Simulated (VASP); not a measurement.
# Al2O3 (R-3c) in VASP: single point with PBE

Aim: the single point of Al2O3 with PBE.

Everything below comes from runs of VASP 6.6.1. Logs are shortened: lines on timing, memory, paths and dates and some standing lists are left out, and cuts for length are marked.

## 1. The cell of the first run

It takes space group R-3c (No. 167, trigonal). Conventional cell: a = 4.808 Å, b = 4.808 Å, c = 13.122 Å, α = 90.00°, β = 90.00°, γ = 120.00°. Al (site symmetry 3) has 6 O at 1.87 to 1.99 Å within 2.5 Å. O (site symmetry 2) has 4 Al at 1.87 to 1.99 Å and 12 O at 2.55 to 2.90 Å within 2.9 Å.

## 2. Single point, PBE

The input, INCAR:

```
SYSTEM = Al2O3
ALGO = Normal ; EDIFF = 1E-6
ENCUT = 600 ; GGA = PE
GGA_COMPAT = .False. ; ISIF = 2
ISMEAR = 0 ; LASPH = .True.
LCHARG = .False. ; LREAL = .False.
LWAVE = .False. ; NBANDS = 35
NELM = 120 ; PREC = Accurate
SIGMA = 0.02
```

The input, KPOINTS:

```
k-points
0
Gamma
  6 6 6
  0 0 0
```

The input, POSCAR:

```
Al2O3
1.0
    2.4040090792      1.3879552722      4.3738397634
   -2.4040090792      1.3879552722      4.3738397634
    0.0000000000     -2.7759105949      4.3738397474
Al O
4 6
Direct
    0.3521261012      0.3521261012      0.3521261012
    0.1478738988      0.1478738988      0.1478738988
    0.6478738988      0.6478738988      0.6478738988
    0.8521261012      0.8521261012      0.8521261012
    0.5561560008      0.9438439992      0.2500000000
    0.2500000000      0.5561560008      0.9438439992
    0.9438439992      0.2500000000      0.5561560008
    0.4438439992      0.0561560008      0.7500000000
    0.7500000000      0.4438439992      0.0561560008
    0.0561560008      0.7500000000      0.4438439992
```

Potentials or basis: VASP PAW PBE potentials, release 64 (Al, O).

On the command line:

```sh
cat potpaw_PBE.64/Al/POTCAR potpaw_PBE.64/O/POTCAR > POTCAR
mpirun -np 1 vasp_std > vasp.out
```

OUTCAR:

```text
SYSTEM = Al2O3
   EDIFF = 1E-6
   ENCUT = 600
   GGA = PE
   ISIF = 2
   ISMEAR = 0
   LASPH = .True.
   LREAL = .False.
   NELM = 120
   PREC = Accurate

 ion  position               nearest neighbor table
   1  0.352  0.352  0.352-  10 1.87   9 1.87   8 1.87   5 1.99   7 1.99   6 1.99   2 2.68   3 2.82
                             3 2.82   3 2.82   2 3.25   2 3.25   2 3.25
   2  0.148  0.148  0.148-   9 1.87  10 1.87   8 1.87   5 1.99   6 1.99   7 1.99   1 2.68   4 2.82
                             4 2.82   4 2.82   1 3.25   1 3.25   1 3.25
   3  0.648  0.648  0.648-   7 1.87   6 1.87   5 1.87   8 1.99  10 1.99   9 1.99   4 2.68   1 2.82
                             1 2.82   1 2.82   4 3.25   4 3.25   4 3.25
   4  0.852  0.852  0.852-   6 1.87   7 1.87   5 1.87   8 1.99   9 1.99  10 1.99   3 2.68   2 2.82
                             2 2.82   2 2.82   3 3.25   3 3.25   3 3.25
   5  0.556  0.944  0.250-   3 1.87   4 1.87   1 1.99   2 1.99
   6  0.250  0.556  0.944-   4 1.87   3 1.87   2 1.99   1 1.99
   7  0.944  0.250  0.556-   3 1.87   4 1.87   1 1.99   2 1.99
   8  0.444  0.056  0.750-   1 1.87   2 1.87   3 1.99   4 1.99
   9  0.750  0.444  0.056-   2 1.87   1 1.87   4 1.99   3 1.99
  10  0.056  0.750  0.444-   1 1.87   2 1.87   3 1.99   4 1.99

  LATTYP: Found a trigonal (rhomboedric) cell.
 ALAT       =     5.1803623200
 COS(alpha) =     0.5692929990

  Lattice vectors:

 A1 = (   2.4040090792,   1.3879552722,   4.3738397634)
 A2 = (  -2.4040090792,   1.3879552722,   4.3738397634)
 A3 = (   0.0000000000,  -2.7759105949,   4.3738397474)

Analysis of symmetry for initial positions (statically):
=====================================================================
 Subroutine PRICEL returns:
 Original cell was already a primitive cell.

 Routine SETGRP: Setting up the symmetry group for a
 trigonal (rhombohedral) supercell.

 Subroutine GETGRP returns: Found 12 space group operations
 (whereof  6 operations were pure point group operations)
 out of a pool of 12 trial point group operations.

The static configuration has the point symmetry S_6 .
 The point group associated with its full space group is D_3d.

Analysis of symmetry for dynamics (positions and initial velocities):
=====================================================================
 Subroutine PRICEL returns:
 Original cell was already a primitive cell.

 Routine SETGRP: Setting up the symmetry group for a
 trigonal (rhombohedral) supercell.

 Subroutine GETGRP returns: Found 12 space group operations
 (whereof  6 operations were pure point group operations)
 out of a pool of 12 trial point group operations.

The dynamic configuration has the point symmetry S_6 .
 The point group associated with its full space group is D_3d.

 Subroutine INISYM returns: Found 12 space group operations
 (whereof  6 operations are pure point group operations),
 and found     1 'primitive' translations

----------------------------------------------------------------------------------------

                                     Primitive cell

  volume of cell :      87.5640

  direct lattice vectors                    reciprocal lattice vectors
     2.404009079  1.387955272  4.373839763     0.207985903  0.120080717  0.076210688
    -2.404009079  1.387955272  4.373839763    -0.207985903  0.120080717  0.076210688
     0.000000000 -2.775910595  4.373839747     0.000000000 -0.240161435  0.076210686

  length of vectors
     5.180362320  5.180362320  5.180362320     0.251963457  0.251963457  0.251963457

  position of ions in fractional coordinates (direct lattice)
     0.352126101  0.352126101  0.352126101
     0.147873899  0.147873899  0.147873899
     0.647873899  0.647873899  0.647873899
     0.852126101  0.852126101  0.852126101
     0.556156001  0.943843999  0.250000000
     0.250000000  0.556156001  0.943843999
     0.943843999  0.250000000  0.556156001
     0.443843999  0.056156001  0.750000000
     0.750000000  0.443843999  0.056156001
     0.056156001  0.750000000  0.443843999

  ion indices of the primitive-cell ions
   primitive index   ion index
                 1           1
                 2           2
                 3           3
                 4           4
                 5           5
                 6           6
                 7           7
                 8           8
                 9           9
                10          10

----------------------------------------------------------------------------------------

 KPOINTS: k-points

Automatic generation of k-mesh.
 Grid dimensions read from file:
 generate k-points for:    6    6    6

 Generating k-lattice:

  Cartesian coordinates                     Fractional coordinates (reciprocal lattice)
     0.034664317  0.020013453  0.012701781     0.166666667  0.000000000  0.000000000
    -0.034664317  0.020013453  0.012701781     0.000000000  0.166666667  0.000000000
     0.000000000 -0.040026906  0.012701781     0.000000000  0.000000000  0.166666667

  Length of vectors
     0.041993909  0.041993909  0.041993909

  Shift w.r.t. Gamma in fractional coordinates (k-lattice)
     0.000000000  0.000000000  0.000000000

 Subroutine IBZKPT returns following result:
 ===========================================

 Found     32 irreducible k-points:

 Following reciprocal coordinates:
            Coordinates               Weight
  0.000000  0.000000  0.000000      1.000000
  0.166667  0.000000 -0.000000      6.000000
  0.333333 -0.000000  0.000000      6.000000
  0.500000 -0.000000  0.000000      3.000000
  0.166667  0.166667 -0.000000      6.000000
  0.333333  0.166667  0.000000     12.000000
[... 16 lines left out ...]
  0.500000  0.500000  0.166667      6.000000
 -0.333333  0.500000  0.166667     12.000000
 [... further k-points ...]
   k-points           NKPTS =     32   k-points in BZ     NKDIM =     32   number of bands    NBANDS=     35
   number of dos      NEDOS =    301   number of ions     NIONS =     10
   total plane-waves  NPLWV =  74088
   dimension x,y,z NGX =    42 NGY =   42 NGZ =   42
   dimension x,y,z NGXF=    84 NGYF=   84 NGZF=   84
   ions per type =               4   6
   NGX,Y,Z   is equivalent  to a cutoff of  13.48, 13.48, 13.48 a.u.
   NGXF,Y,Z  is equivalent  to a cutoff of  26.96, 26.96, 26.96 a.u.
 SYSTEM =  Al2O3
   PREC   = accura    normal or accurate (medium, high low for compatibility)
   ISTART =      0    job   : 0-new  1-cont  2-samecut
   ICHARG =      2    charge: 1-file 2-atom 10-const
   ISPIN  =      1    spin polarized calculation?
   LNONCOLLINEAR =      F non collinear calculations
   LSORBIT =      F    spin-orbit coupling
   LASPH  =      T    aspherical Exc in radial PAW
   ENCUT  =  600.0 eV  44.10 Ry    6.64 a.u.  10.35 10.35 10.35*2*pi/ulx,y,z
   NELM   =    120;   NELMIN=  2; NELMDL= -5     # of ELM steps
   EDIFF  = 0.1E-05   stopping-criterion for ELM
   LREAL  =      F    real-space projection
   EDIFFG = 0.1E-04   stopping-criterion for IOM
   NSW    =      0    number of steps for IOM
   IBRION =     -1    ionic relax: 0-MD 1-quasi-New 2-CG
   NFREE  =      0    steps in history (QN), initial steepest desc. (CG)
   ISIF   =      2    stress and relaxation
   ISYM   =      2    0-nonsym 1-usesym 2-fastsym
   POTIM  = 0.5000    time-step for ionic-motion
   TEBEG  =    0.0;   TEEND  =   0.0 temperature during run
   PSTRESS=    0.0 pullay stress
   NELECT =      48.0000    total number of electrons
   NUPDOWN=      -1.0000    fix difference up-down
   EMIN   =  10.00;   EMAX   =-10.00  energy-range for DOS
   EFERMI =   0.00;   METHOD = LEGACY
   ISMEAR =     0;   SIGMA  =   0.02  broadening in eV -4-tet -1-fermi 0-gaus
   EFERMI_NEDOS =   21; number of points for ismear=-14 and -15
   IALGO  =     38    algorithm
   IMIX   =      4    mixing-type and parameters
     AMIX     =   0.40;   BMIX     =  1.00
     AMIX_MAG =   1.60;   BMIX_MAG =  1.00
  volume/ion in A,a.u.               =       8.76        59.09
  Fermi-wavevector in a.u.,A,eV,Ry     =   1.339821  2.531894 24.424083  1.795119
  Thomas-Fermi vector in A             =   2.468182
   LORBIT       =      0    0 simple, 1 ext, 2 COOP (PROOUT), +10 PAW based schemes
   GGA     = PE    functional components
   LHFCALC =     F    Hartree Fock is set to
   AEXX    =    0.0000 exact exchange contribution
   IVDW    =     0    specifies the selected vdW correction
   LEPSILON=     F    determine dielectric tensor
   LRPA    =     F    only Hartree local field effects (RPA)
 non-spin polarized calculation
 Gauss-broadening in eV      SIGMA  =   0.02
  energy-cutoff  :      600.00
  volume of cell :       87.56
 maximum number of plane-waves:      2964
 NGX is ok and might be reduce to    42

 number of electron      47.9999999 magnetization

 Free energy of the ion-electron system (eV)
  ---------------------------------------------------
  ext. energy  EPLUGINS =         0.00000000
  ---------------------------------------------------
  free energy    TOTEN  =       -74.83227893 eV

  energy without entropy =      -74.83227893  energy(sigma->0) =      -74.83227893

 E-fermi :   5.9480     XC(G=0): -11.5399

 val. band max:        5.8013141125   @ k =   0.0000   0.0000   0.0000
 cond. band min:      11.6559769204   @ k =   0.0000   0.0000   0.0000
 fundamental gap:      5.8546628079
 Fermi energy:         5.9480389746

 k-point     1 :       0.0000    0.0000    0.0000
  band No.  band energies     occupation
      1     -13.2139      2.00000
      2     -10.9922      2.00000
      3     -10.7289      2.00000
      4     -10.7289      2.00000
      5     -10.4224      2.00000
      6     -10.4224      2.00000
[... 27 lines left out ...]
     34      18.9523      0.00000
     35      20.1814      0.00000
[... 843 lines left out ...]
      5     -10.6015      2.00000
      6     -10.4040      2.00000
[... 27 lines left out ...]
     34      19.0100      0.00000
     35      19.1144      0.00000

 [... further k-points ...]

------------------------ aborting loop because EDIFF is reached ----------------------------------------

  FORCE on cell =-STRESS in cart. coord.  units (eV):
  Direction    XX          YY          ZZ          XY          YZ          ZX
  --------------------------------------------------------------------------------------
  -------------------------------------------------------------------------------------
  Total       -0.1986541     -0.1986541     -0.2080692      0.0000000      0.0000000     -0.0000000
  in kB       -3.6348162     -3.6348162     -3.8070867      0.0000000      0.0000000     -0.0000000
  external PRESSURE =      -3.6922397 kB  Pullay stress =       0.0000000 kB

 VOLUME and BASIS-vectors are now :
 -----------------------------------------------------------------------------
  energy-cutoff  :      600.00
  volume of cell :       87.56
      direct lattice vectors                 reciprocal lattice vectors
     2.404009079  1.387955272  4.373839763     0.207985903  0.120080717  0.076210688
    -2.404009079  1.387955272  4.373839763    -0.207985903  0.120080717  0.076210688
     0.000000000 -2.775910595  4.373839747     0.000000000 -0.240161435  0.076210686

 POSITION                                       TOTAL-FORCE (eV/Angst)
 -----------------------------------------------------------------------------------
      0.00000     -0.00000      4.62043         0.000000     -0.000000      0.007577
      0.00000     -0.00000      1.94033         0.000000      0.000000     -0.007577
      0.00000     -0.00000      8.50109         0.000000      0.000000     -0.007577
      0.00000     -0.00000     11.18119         0.000000     -0.000000      0.007577
     -0.93201      1.38796      7.65422         0.000964      0.000000      0.000000
     -0.73600     -1.50112      7.65422        -0.000482      0.000835      0.000000
      1.66801      0.11316      7.65422        -0.000482     -0.000835     -0.000000
      0.93201     -1.38796      5.46730        -0.000964      0.000000      0.000000
      0.73600      1.50112      5.46730         0.000482     -0.000835     -0.000000
     -1.66801     -0.11316      5.46730         0.000482      0.000835      0.000000
 -----------------------------------------------------------------------------------
    total drift:                                0.000000     -0.000000      0.000000

  FREE ENERGIE OF THE ION-ELECTRON SYSTEM (eV)
  ---------------------------------------------------
  free  energy   TOTEN  =       -74.8322789314 eV

  energy  without entropy=      -74.8322789314  energy(sigma->0) =      -74.83227893
```

It took 1.9 min on 1 thread of Intel Xeon 8481C, shared host; peak memory 0.29 GiB.

Results:

```yaml
Free_energy: -74.8323 eV
Pressure: -0.4 GPa
Largest_force: 0.008 eV/Å
Band_gap_on_the_k_mesh: 5.85 eV
```

Forces on the atoms (eV/Å):
```
Al   0.000  0.000  0.008
Al   0.000  0.000 -0.008
Al   0.000  0.000 -0.008
Al   0.000  0.000  0.008
O    0.001  0.000  0.000
O    0.000  0.001  0.000
O    0.000 -0.001  0.000
O   -0.001  0.000  0.000
O    0.000 -0.001  0.000
O    0.000  0.001  0.000
```
